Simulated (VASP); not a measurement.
# In3B2As (P-6m2) in VASP: relaxation of cell and atoms with PBE

Aim: the relaxation of cell and atoms of In3B2As with PBE.

Program: VASP 6.6.1. These are calculated values, not measurements. Logs are shortened: lines on timing, memory, paths and dates and some standing lists are left out, and cuts for length are marked.

### Step 1. The cell of the first run

It takes space group P-6m2 (No. 187, hexagonal). The conventional cell has a = 4.154 Å, b = 4.154 Å, c = 9.256 Å, α = 90.00°, β = 90.00°, γ = 120.00°. Within 3.4 Å of In (site symmetry -6m2) lie 3 In at 2.40 Å and 6 B at 3.32 Å. Within 3.2 Å of In (site symmetry -6m2) lie 3 As at 2.40 Å. Within 3.4 Å of In (site symmetry -6m2) lie 3 In at 2.40 Å and 6 B at 3.32 Å. Within 4.4 Å of B (site symmetry 3m) lie 9 In at 3.32 to 3.35 Å and 3 As at 3.35 Å and 6 B at 4.15 Å. Within 3.2 Å of As (site symmetry -6m2) lie 3 In at 2.40 Å.

The cell was generated, and may not be a known phase.

### Step 2. Relaxation of cell and atoms, PBE

INCAR reads:

```
PREC = Accurate
ENCUT = 640
EDIFF = 1E-7
ISMEAR = 0
SIGMA = 0.1
LREAL = False
LASPH = True
NELM = 120
ALGO = Normal
ISIF = 3
LWAVE = False
LCHARG = False
GGA = PE
IBRION = 2
NSW = 90
EDIFFG = -0.04
GGA_COMPAT = False
NELMIN = 4
KPAR = 8
```

KPOINTS reads:

```
Automatic mesh
0
Gamma
  6 6 2
```

POSCAR reads:

```
In3B2As
1.0
    4.1538447800      0.0000000000      0.0000000000
   -2.0769223900      3.5973351000      0.0000000000
    0.0000000000      0.0000000000      9.2563971600
In B As
3 2 1
Direct
    0.0000000000      0.0000000000      0.0000000000
    0.3333333300      0.6666666700      0.5000000000
    0.3333333300      0.6666666700      0.0000000000
    0.6666666700      0.3333333300      0.7522701000
    0.6666666700      0.3333333300      0.2477299000
    0.0000000000      0.0000000000      0.5000000000
```

Potentials or basis: VASP PAW PBE potentials, release 64 (In_d, B, As).

Command:

```bash
$ cat potpaw_PBE.64/In_d/POTCAR potpaw_PBE.64/B/POTCAR potpaw_PBE.64/As/POTCAR > POTCAR
$ mpirun -np 8 vasp_std > vasp.out
```

OUTCAR:

```text
PREC = Accurate
   ENCUT = 640
   EDIFF = 1E-7
   ISMEAR = 0
   LREAL = False
   LASPH = True
   NELM = 120
   ISIF = 3
   GGA = PE
   IBRION = 2
   NSW = 90
   EDIFFG = -0.04
   NELMIN = 4

 ion  position               nearest neighbor table
   1  0.000  0.000  0.000-   3 2.40   3 2.40   3 2.40
   2  0.333  0.667  0.500-   6 2.40   6 2.40   6 2.40
   3  0.333  0.667  0.000-   1 2.40   1 2.40   1 2.40
   4  0.667  0.333  0.752-
   5  0.667  0.333  0.248-
   6  0.000  0.000  0.500-   2 2.40   2 2.40   2 2.40

  LATTYP: Found a hexagonal cell.
 ALAT       =     4.1538447800
 C/A-ratio  =     2.2283926459

  Lattice vectors:

 A1 = (   4.1538447800,   0.0000000000,   0.0000000000)
 A2 = (  -2.0769223900,   3.5973351000,   0.0000000000)
 A3 = (   0.0000000000,   0.0000000000,   9.2563971600)

Analysis of symmetry for initial positions (statically):
=====================================================================
 Subroutine PRICEL returns:
 Original cell was already a primitive cell.

 Routine SETGRP: Setting up the symmetry group for a
 hexagonal supercell.

 Subroutine GETGRP returns: Found 12 space group operations
 (whereof 12 operations were pure point group operations)
 out of a pool of 24 trial point group operations.

The static configuration has the point symmetry D_3h.

Analysis of symmetry for dynamics (positions and initial velocities):
=====================================================================
 Subroutine PRICEL returns:
 Original cell was already a primitive cell.

 Routine SETGRP: Setting up the symmetry group for a
 hexagonal supercell.

 Subroutine GETGRP returns: Found 12 space group operations
 (whereof 12 operations were pure point group operations)
 out of a pool of 24 trial point group operations.

The dynamic configuration has the point symmetry D_3h.

 Subroutine INISYM returns: Found 12 space group operations
 (whereof 12 operations are pure point group operations),
 and found     1 'primitive' translations

----------------------------------------------------------------------------------------

                                     Primitive cell

  volume of cell :     138.3162

  direct lattice vectors                    reciprocal lattice vectors
     4.153844780  0.000000000  0.000000000     0.240740820  0.138991778  0.000000000
    -2.076922390  3.597335100  0.000000000     0.000000000  0.277983555  0.000000000
     0.000000000  0.000000000  9.256397160     0.000000000  0.000000000  0.108033394

  length of vectors
     4.153844780  4.153844778  9.256397160     0.277983555  0.277983555  0.108033394

  position of ions in fractional coordinates (direct lattice)
     0.000000000  0.000000000  0.000000000
     0.333333330  0.666666670  0.500000000
     0.333333330  0.666666670  0.000000000
     0.666666670  0.333333330  0.752270100
     0.666666670  0.333333330  0.247729900
     0.000000000  0.000000000  0.500000000

  ion indices of the primitive-cell ions
   primitive index   ion index
                 1           1
                 2           2
                 3           3
                 4           4
                 5           5
                 6           6

----------------------------------------------------------------------------------------

 KPOINTS: Automatic mesh

Automatic generation of k-mesh.
 Grid dimensions read from file:
 generate k-points for:    6    6    2

 Generating k-lattice:

  Cartesian coordinates                     Fractional coordinates (reciprocal lattice)
     0.040123470  0.023165296  0.000000000     0.166666667  0.000000000  0.000000000
     0.000000000  0.046330593  0.000000000     0.000000000  0.166666667  0.000000000
     0.000000000  0.000000000  0.054016697     0.000000000  0.000000000  0.500000000

  Length of vectors
     0.046330592  0.046330593  0.054016697

  Shift w.r.t. Gamma in fractional coordinates (k-lattice)
     0.000000000  0.000000000  0.000000000

 Subroutine IBZKPT returns following result:
 ===========================================

 Found     14 irreducible k-points:

 Following reciprocal coordinates:
            Coordinates               Weight
  0.000000  0.000000  0.000000      1.000000
  0.166667  0.000000  0.000000      6.000000
  0.333333  0.000000  0.000000      6.000000
  0.500000  0.000000  0.000000      3.000000
  0.166667  0.166667  0.000000      6.000000
  0.333333  0.166667  0.000000     12.000000
  0.333333  0.333333  0.000000      2.000000
  0.000000  0.000000  0.500000      1.000000
  0.166667  0.000000  0.500000      6.000000
  0.333333  0.000000  0.500000      6.000000
  0.500000  0.000000  0.500000      3.000000
  0.166667  0.166667  0.500000      6.000000
  0.333333  0.166667  0.500000     12.000000
  0.333333  0.333333  0.500000      2.000000
   k-points           NKPTS =     14   k-points in BZ     NKDIM =     14   number of bands    NBANDS=     30
   number of dos      NEDOS =    301   number of ions     NIONS =      6
   total plane-waves  NPLWV = 103680
   dimension x,y,z NGX =    36 NGY =   36 NGZ =   80
   dimension x,y,z NGXF=    72 NGYF=   72 NGZF=  160
   ions per type =               3   2   1
   NGX,Y,Z   is equivalent  to a cutoff of  14.41, 14.41, 14.37 a.u.
   NGXF,Y,Z  is equivalent  to a cutoff of  28.82, 28.82, 28.74 a.u.
 SYSTEM =  unknown system
   PREC   = accura    normal or accurate (medium, high low for compatibility)
   ISTART =      0    job   : 0-new  1-cont  2-samecut
   ICHARG =      2    charge: 1-file 2-atom 10-const
   ISPIN  =      1    spin polarized calculation?
   LNONCOLLINEAR =      F non collinear calculations
   LSORBIT =      F    spin-orbit coupling
   LASPH  =      T    aspherical Exc in radial PAW
   ENCUT  =  640.0 eV  47.04 Ry    6.86 a.u.   8.57  8.57 19.09*2*pi/ulx,y,z
   NELM   =    120;   NELMIN=  4; NELMDL= -5     # of ELM steps
   EDIFF  = 0.1E-06   stopping-criterion for ELM
   LREAL  =      F    real-space projection
   EDIFFG = -.4E-01   stopping-criterion for IOM
   NSW    =     90    number of steps for IOM
   IBRION =      2    ionic relax: 0-MD 1-quasi-New 2-CG
   NFREE  =      1    steps in history (QN), initial steepest desc. (CG)
   ISIF   =      3    stress and relaxation
   ISYM   =      2    0-nonsym 1-usesym 2-fastsym
   POTIM  = 0.5000    time-step for ionic-motion
   TEBEG  =    0.0;   TEEND  =   0.0 temperature during run
   PSTRESS=    0.0 pullay stress
   NELECT =      50.0000    total number of electrons
   NUPDOWN=      -1.0000    fix difference up-down
   EMIN   =  10.00;   EMAX   =-10.00  energy-range for DOS
   EFERMI =   0.00;   METHOD = LEGACY
   ISMEAR =     0;   SIGMA  =   0.10  broadening in eV -4-tet -1-fermi 0-gaus
   EFERMI_NEDOS =   21; number of points for ismear=-14 and -15
   IALGO  =     38    algorithm
   IMIX   =      4    mixing-type and parameters
     AMIX     =   0.40;   BMIX     =  1.00
     AMIX_MAG =   1.60;   BMIX_MAG =  1.00
  volume/ion in A,a.u.               =      23.05       155.57
  Fermi-wavevector in a.u.,A,eV,Ry     =   1.166202  2.203802 18.504292  1.360027
  Thomas-Fermi vector in A             =   2.302718
   LORBIT       =      0    0 simple, 1 ext, 2 COOP (PROOUT), +10 PAW based schemes
   GGA     = PE    functional components
   LHFCALC =     F    Hartree Fock is set to
   AEXX    =    0.0000 exact exchange contribution
   IVDW    =     0    specifies the selected vdW correction
   LEPSILON=     F    determine dielectric tensor
   LRPA    =     F    only Hartree local field effects (RPA)
 conjugate gradient relaxation of ions
 non-spin polarized calculation
 Gauss-broadening in eV      SIGMA  =   0.10
  energy-cutoff  :      640.00
  volume of cell :      138.32
 maximum number of plane-waves:      5102
 NGX is ok and might be reduce to    36

--------------------------------------- Ionic step        1  -------------------------------------------

 number of electron      49.9999991 magnetization

 Free energy of the ion-electron system (eV)
  ---------------------------------------------------
  ext. energy  EPLUGINS =         0.00000000
  ---------------------------------------------------
  free energy    TOTEN  =       -13.62813105 eV

  energy without entropy =      -13.61896272  energy(sigma->0) =      -13.62354689

------------------------ aborting loop because EDIFF is reached ----------------------------------------

  FORCE on cell =-STRESS in cart. coord.  units (eV):
  Direction    XX          YY          ZZ          XY          YZ          ZX
  --------------------------------------------------------------------------------------
  -------------------------------------------------------------------------------------
  Total       20.7288712     20.7288712     -6.9689219      0.0000000      0.0000000     -0.0000000
  in kB      240.1115749    240.1115745    -80.7240683      0.0000000      0.0000000     -0.0000000
  external PRESSURE =     133.1663604 kB  Pullay stress =       0.0000000 kB
[... 1511 lines left out ...]
     29       7.7479      0.00000
     30       8.8045      0.00000

[... ionic steps 4 to 40 ...]

--------------------------------------- Ionic step       41  -------------------------------------------

 number of electron      49.9999970 magnetization

------------------------ aborting loop because EDIFF is reached ----------------------------------------

  FORCE on cell =-STRESS in cart. coord.  units (eV):
  Direction    XX          YY          ZZ          XY          YZ          ZX
  --------------------------------------------------------------------------------------
  -------------------------------------------------------------------------------------
  Total        0.0013790      0.0013790     -0.3016140     -0.0000000     -0.0000000      0.0000000
  in kB        0.0174770      0.0174770     -3.8225078     -0.0000000     -0.0000000      0.0000000
  external PRESSURE =      -1.2625179 kB  Pullay stress =       0.0000000 kB
[... 65 lines left out ...]
  energy  without entropy=      -19.5977567071  energy(sigma->0) =      -19.60285713

--------------------------------------- Ionic step       43  -------------------------------------------

 number of electron      49.9999972 magnetization

 Free energy of the ion-electron system (eV)
  ---------------------------------------------------
  ext. energy  EPLUGINS =         0.00000000
  ---------------------------------------------------
  free energy    TOTEN  =       -19.60817990 eV

  energy without entropy =      -19.59805901  energy(sigma->0) =      -19.60311946

 E-fermi :   5.6981     XC(G=0): -10.0248

 val. band max:        5.6869776606   @ k =   0.1667   0.1667   0.0000
 cond. band min:       5.7144621489   @ k =   0.3333   0.3333   0.0000
 fundamental gap:      0.0274844884
 Fermi energy:         5.6980614066

 k-point     1 :       0.0000    0.0000    0.0000
  band No.  band energies     occupation
      1      -9.3712      2.00000
      2      -9.2102      2.00000
      3      -9.2102      2.00000
      4      -9.1469      2.00000
      5      -9.1422      2.00000
      6      -9.1422      2.00000
[... 484 lines left out ...]
  FREE ENERGIE OF THE ION-ELECTRON SYSTEM (eV)
  ---------------------------------------------------
  free  energy   TOTEN  =       -19.6081798992 eV

  energy  without entropy=      -19.5980590120  energy(sigma->0) =      -19.60311946

 reached required accuracy - stopping structural energy minimisation
```

Run time: 12 min. Hardware: 8 MPI ranks of AMD EPYC 7R13 (Zen 3), shared host; peak memory 0.4 GiB.

Results:

```
Free energy                           : -19.6082 eV
Relaxed volume                        : 20.99 Å³/atom
Relaxed cell                          : a = 5.044 Å, b = 5.044 Å, c = 5.716 Å, α = 90.00°, β = 90.00°, γ = 120.00°
Space group after relaxing (to 0.1 Å) : P-6m2 (No. 187)
Pressure after relaxing               : 0.1 GPa
Band gap on the k mesh                : zero (bands 25 and 26 overlap by 1.08 eV)
```

Stress tensor (GPa, compression positive):
```
 0.11  0.00  0.00
 0.00  0.11  0.00
 0.00  0.00 -0.04
```

Final structure:
```
In B As
1.0
     5.04388    0.00000    0.00000
    -2.52194    4.36813    0.00000
     0.00000    0.00000    5.71633
In B As
3 2 1
Direct
  0.00000 0.00000 0.00000
  0.33333 0.66667 0.50000
  0.33333 0.66667 0.00000
  0.66667 0.33333 0.85959
  0.66667 0.33333 0.14041
  0.00000 0.00000 0.50000
```

Caveat: a cell axis changed by over 15 % at a fixed basis, so the end point is rough; spin-orbit coupling is left out, which moves the levels of the heavy elements.

The gap in the log of VASP goes by the Fermi energy; the results here count the filled bands.